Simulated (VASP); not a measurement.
Runs of VASP 6.6.1 on MgS. The structure is that of space group I4/mmm (No. 139), or close to it. The cells are those of the table. 

```csv
cell,gap on the mesh (eV),pressure (GPa)
"a = 3.691, b = 3.691, c = 3.974 Å, angles 57.4, 57.4, 65.1°, 2 atoms",(a),-1.9
"a = 3.682, b = 3.682, c = 3.826 Å, angles 58.7, 58.7, 62.6°, 2 atoms",2.34,-2.7
"a = 3.901, b = 3.901, c = 3.974 Å, angles 59.4, 59.4, 61.2°, 2 atoms",(b),-10.6
"a = 3.612, b = 3.612, c = 3.826 Å, angles 58.0, 58.0, 64.0°, 2 atoms",2.33,1.9
"a = 3.829, b = 3.829, c = 3.974 Å, angles 58.7, 58.7, 62.5°, 2 atoms",2.14,-8.8
```

Alike in all rows: task single point; level PBEsol; potentials or basis VASP PAW PBE potentials, release 64 (Mg, S); no spin polarisation; k mesh 8 × 8 × 8; cutoff (eV) 600; smearing gaussian 0.05 eV.

Estimate the missing entries.

(a) 2.21; (b) 2.16.

Caveats: the PAW data sets were made with another functional, which shifts forces and pressure a little; the cell stands under tension (at least some runs); the stress differs along the axes, from -7 to 9 GPa (at least some runs); the stress differs along the axes, from -5 to 2 GPa (at least some runs); the stress differs along the axes, from -4 to 13 GPa (at least some runs).

A k mesh can miss the band edges.

Cost: 5 timed runs behind this (PBEsol single point; inputs of 2 atoms) took 19 to 52 s of wall time each (median 26 s), on one MPI rank of Intel Xeon 8481C. Launch command: `mpirun -np 1 vasp_std > vasp.out`. The hosts were shared with other jobs.
